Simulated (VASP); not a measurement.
A run of VASP 6.6.1 is set up as follows.

File INCAR:

```
ALGO     = Normal         # electronic algorithm
EDIFF    = 1E-6           # SCF threshold, eV
ENCUT    = 520            # plane-wave cutoff, eV
GGA      = PE             # functional
ISIF     = 2              # what is computed and relaxed
ISMEAR   = 0              # smearing method
LASPH    = True           # aspherical terms in the spheres
LCHARG   = False          # write CHGCAR
LREAL    = False          # projectors in reciprocal space
LWAVE    = False          # write WAVECAR
NBANDS   = 28             # bands
NELM     = 80             # most SCF steps
PREC     = Accurate       # precision mode
SIGMA    = 0.1            # smearing width, eV
```

KPOINTS

```
k-points
0
Gamma
  5 5 5
```

POSCAR

```
Rb3Sn
1.0
    0.0000000000      4.6585840000      4.6585840000
    4.6585840000      0.0000000000      4.6585840000
    4.6585840000      4.6585840000      0.0000000000
Rb Sn
3 1
Direct
    0.2489267125      0.2510732875      0.2489267125
    0.7500000000      0.7500000000      0.7500000000
    0.5000000000      0.5000000000      0.5000000000
    0.0000000000      0.0000000000      0.0000000000
```

Potentials or basis: VASP PAW PBE potentials, release 64 (Rb_sv, Sn_d).

Launch:

```console
$ cat potpaw_PBE.64/Rb_sv/POTCAR potpaw_PBE.64/Sn_d/POTCAR > POTCAR
$ mpirun -np 1 vasp_std > vasp.out
```

(1) What does it give for the pressure?

(2) Predict the band gap on the k mesh.

(3) What does it give for the largest force?

Results:

(1) 0.0 GPa.

(2) zero (an odd number of electrons rules out a gap without spin polarisation).

(3) 0.010 eV/Å.

Caveat: spin-orbit coupling is left out, which moves the levels of the heavy elements.

The PBE single point behind this (4 atoms in its input) took 1.9 min (wall time) on one MPI rank of Intel Xeon Platinum 8488C (Sapphire Rapids). The host was shared with other jobs.
